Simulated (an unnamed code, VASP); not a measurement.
Two plane-wave programs on Ta

File INCAR:

```
ALGO     = Normal         # electronic algorithm
EDIFF    = 1E-6           # SCF threshold, eV
EDIFFG   = -0.0325        # ionic threshold
ENCUT    = 600            # plane-wave cutoff, eV
GGA      = PE             # functional
IBRION   = 2              # ionic algorithm
ISIF     = 3              # what is computed and relaxed
ISMEAR   = 0              # smearing method
LASPH    = True           # aspherical terms in the spheres
LCHARG   = False          # write CHGCAR
LREAL    = False          # projectors in reciprocal space
LWAVE    = False          # write WAVECAR
NELM     = 100            # most SCF steps
NSW      = 90             # ionic steps
PREC     = Accurate       # precision mode
SIGMA    = 0.1            # smearing width, eV
```

File KPOINTS:

```
k-points
0
Gamma
  6 6 4
```

Contents of POSCAR:

```
Ta
1.0
    1.7137446454     -2.3860997252      0.0000000000
    1.7137446454      2.3860997252      0.0000000000
    0.0000000000      0.0000000000      4.7930437401
Ta
2
Direct
    0.0000000000      0.5000000000      0.2645313067
    0.5000000000      0.0000000000      0.7354686933
```

Input for the unnamed code:

```yaml
crystal:
  lattice:
    - [1.7137446454, -2.3860997252, 0.0]
    - [1.7137446454, 2.3860997252, 0.0]
    - [0.0, 0.0, 4.7930437401]
  atoms:
    - { symbol: Ta, position: [0.0, 0.5, 0.2645313067] }
    - { symbol: Ta, position: [0.5, 0.0, 0.7354686933] }
basis:
  ecutwfc: 420
kpoints:
  mp_grid: { grid: [6, 6, 4] }
hamiltonian:
  xc: pbe
scf:
  occupations: { method: gaussian, width: 0.1 }
output:
  forces: true
  stress: true
  eigenvalues: true
relax:
  adjacent_minimum: "off"
  f_tol: 0.0325
  max_steps: 70
  cell: { stress_tol: 0.24 }
```

Alike in both runs: task relaxation of cell and atoms; functional PBE; k mesh 6 × 6 × 4; occupations gaussian, width 0.1 eV; no spin polarisation.

```csv
,VASP,unnamed code
version,VASP 6.6.1,unnamed code
potentials or method,"VASP PAW PBE potentials, release 64 (Ta_pv), cutoff 600 eV","scalar-relativistic, plane waves, PAW"
valence electrons in the cell,22,26
```

The unnamed code gave:

| Property | Result |
| --- | --- |
| gap on the k mesh at the Fermi level, each at its own relaxed structure (eV) | none |
| relaxed volume (Å³/atom) | 18.34 |
| relaxed cell length with the largest relative difference (Å) | 4.671 |

Question: Estimate VASP's values.

Answer: gap on the k mesh at the Fermi level, each at its own relaxed structure (eV): none; relaxed volume (Å³/atom): 18.37; relaxed cell length with the largest relative difference (Å): 4.660.

A gap of «none» marks a metal or a gap that the smearing closes. VASP's potentials hold 22 valence electrons a cell and the unnamed code's 26, so a difference there can come from the potentials and not from the codes.

The k mesh is coarse, so the values compare programs but aren't converged. Neither program's run includes spin-orbit coupling.

Run times:

|  | unnamed code | VASP |
| --- | --- | --- |
| wall time | 5.9 s | not given |
| run on | 2 threads | 1 core |
| processor | Arm Neoverse V1 | Intel Xeon 6975P-C (Granite Rapids) |
| launch command | `dft run input.yaml --threads 2 --pin off --max-ram 5120MiB --backend cpu --events-out ev --progress --plain --runs-dir out` | `mpirun -np 1 vasp_std > vasp.out` |

Each time is that of a single run on a shared host, so it is rough. The unnamed code's time covers its whole relaxation, of 6 steps. The unnamed code was a development build. These times show the scale of the cost.
